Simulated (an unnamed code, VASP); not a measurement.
One calculation of Co, two programs

File INCAR:

```
ALGO = Normal
EDIFF = 1E-6
ENCUT = 520
GGA = CA
ISIF = 2
ISMEAR = 1
ISPIN = 2
LASPH = T
LCHARG = F
LMAXMIX = 4
LORBIT = 11
LREAL = F
LWAVE = F
MAGMOM = 1.558 1.558
NBANDS = 20
NELM = 150
PREC = Accurate
SIGMA = 0.03
```

KPOINTS

```
k-points
0
Gamma
  15 15 8
```

Contents of POSCAR:

```
Co
1.0
    2.4273810165      0.0000000000      0.0000000000
   -1.2136905082      2.1021736250      0.0000000000
    0.0000000000      0.0000000000      3.9230481332
Co
2
Direct
    0.3333333333      0.6666666667      0.2500000000
    0.6666666667      0.3333333333      0.7500000000
```

Input for the unnamed code:

```yaml
crystal:
  lattice:
    - [2.4273810165, 0.0, 0.0]
    - [-1.2136905082, 2.102173625, 0.0]
    - [0.0, 0.0, 3.9230481332]
  atoms:
    - { symbol: Co, position: [0.3333333333, 0.6666666667, 0.25], spin: 1.558 }
    - { symbol: Co, position: [0.6666666667, 0.3333333333, 0.75], spin: 1.558 }
hamiltonian:
  xc: lda
  pseudopotentials:
    kind: paw
    paw:
      Co: "pseudopotentials/Co.paw"
basis:
  ecutwfc: 420
  fft_grid_basis: typed
kpoints:
  mp_grid: { grid: [15, 15, 8], shift: [0, 0, 0] }
magnetization:
  spin_polarized: true
scf:
  occupations: { method: methfessel_paxton, width: 0.03 }
  lower_state_search: "off"
output:
  stress: true
```

Alike in both runs: task single point; functional LDA; k mesh 15 × 15 × 8; occupations methfessel-paxton of order 1, width 0.03 eV; collinear spin.

|  | VASP | unnamed code |
| --- | --- | --- |
| version | VASP 6.6.1 | unnamed code |
| potentials or method | VASP PAW LDA potentials, release 64 (Co), cutoff 520 eV | plane waves (420 eV) with PAW, scalar-relativistic |
| valence electrons in the cell | 18 | 34 |

```csv
,VASP,unnamed code,unnamed code less VASP
pressure (GPa),-0.9,0.5,+1.33
"traceless stress, the component that is largest in VASP (GPa)",-0.82,-0.71,+0.110
net moment per atom (μB),1.51,1.54,+0.032
size of the moment on the site where the two differ most (μB),1.50,1.58,+0.084
```

LDA's correlation is that of Perdew and Zunger in VASP and of Perdew and Wang (1992) in the unnamed code. Site moments also hang on the region over which each program counts them. VASP's potentials hold 18 valence electrons a cell and the unnamed code's 34, so a difference there can come from the potentials and not from the codes. The unnamed code's warnings: stability check not made.

Cost of the runs:

|  | unnamed code | VASP |
| --- | --- | --- |
| wall time | 6.2 s | not given |
| run on | 2 threads | 1 core |
| processor | Arm Neoverse V1 | Intel Xeon 6975P-C |
| launch command | `dft run input.yaml --threads 2 --pin off --max-ram 5120MiB --backend cpu --events-out ev --progress --plain --runs-dir out` | `mpirun -np 1 vasp_std > vasp.out` |

Each time is that of a single run on a host shared with other jobs, which can slow it. A time includes anything else that the run computed. The unnamed code was a development build. These times show the scale of the cost.
